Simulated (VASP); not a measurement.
Set up this calculation in VASP 6.6.1, as the native input.

* Task: single point
* Functional: PBEsol
* Potentials or basis: VASP PAW PBE potentials, release 64 (Sn_d, O)
* Cutoff: 520 eV
* k mesh: 10 × 10 × 4
* Occupations: gaussian, width 0.1 eV
* Spin: no spin polarisation
* Dipole correction: no
* Further INCAR settings: ALGO = Normal; EDIFF = 1e-06; NBANDS = 50

The structure of SnO lies in POSCAR:

```
SnO
1.0
    2.6910265884     -2.6910263635      0.0000000000
    2.6910265884      2.6910263635      0.0000000000
    0.0000000000      0.0000000000      9.5027697882
Sn O
4 4
Direct
    0.7500077539      0.2499922461      0.8712316862
    0.2499922461      0.7500077539      0.1287683138
    0.7499922461      0.2500077539      0.3712316862
    0.2500077539      0.7499922461      0.6287683138
    0.2499958231      0.2500041769      0.2500000000
    0.7500041769      0.7499958231      0.7500000000
    0.2500041769      0.2499958231      0.7500000000
    0.7499958231      0.7500041769      0.2500000000
```

These files were run (other wordings do the same):

INCAR

```
SYSTEM = SnO
ALGO = Normal
EDIFF = 1E-6
ENCUT = 520
GGA = PS
ISIF = 2
ISMEAR = 0
LASPH = .True.
LCHARG = .False.
LREAL = .False.
LWAVE = .False.
NBANDS = 50
NELM = 100
PREC = Accurate
SIGMA = 0.1
```

KPOINTS

```
k-points
0
Gamma
  10 10 4
  0 0 0
```

Potentials or basis: VASP PAW PBE potentials, release 64 (Sn_d, O).

Command:

```console
$ cat potpaw_PBE.64/Sn_d/POTCAR potpaw_PBE.64/O/POTCAR > POTCAR
$ mpirun -np 1 vasp_std > vasp.out
```

It gave:

```json
{
 "Pressure": "0.2 GPa",
 "Largest force": "0.088 eV/Å",
 "Band gap on the k mesh": "zero (bands 40 and 41 overlap by 0.09 eV)"
}
```

Caveat: semilocal functionals underestimate gaps, and a narrow one can read as zero; the PAW data sets were made with another functional, which shifts forces and pressure a little; spin-orbit coupling is left out, which moves the levels of the heavy elements.

Wall time 6.2 min on 1 thread of Intel(R) Xeon(R) Platinum 8488C (Sapphire Rapids), with other jobs on the host, peak memory 0.54 GiB.
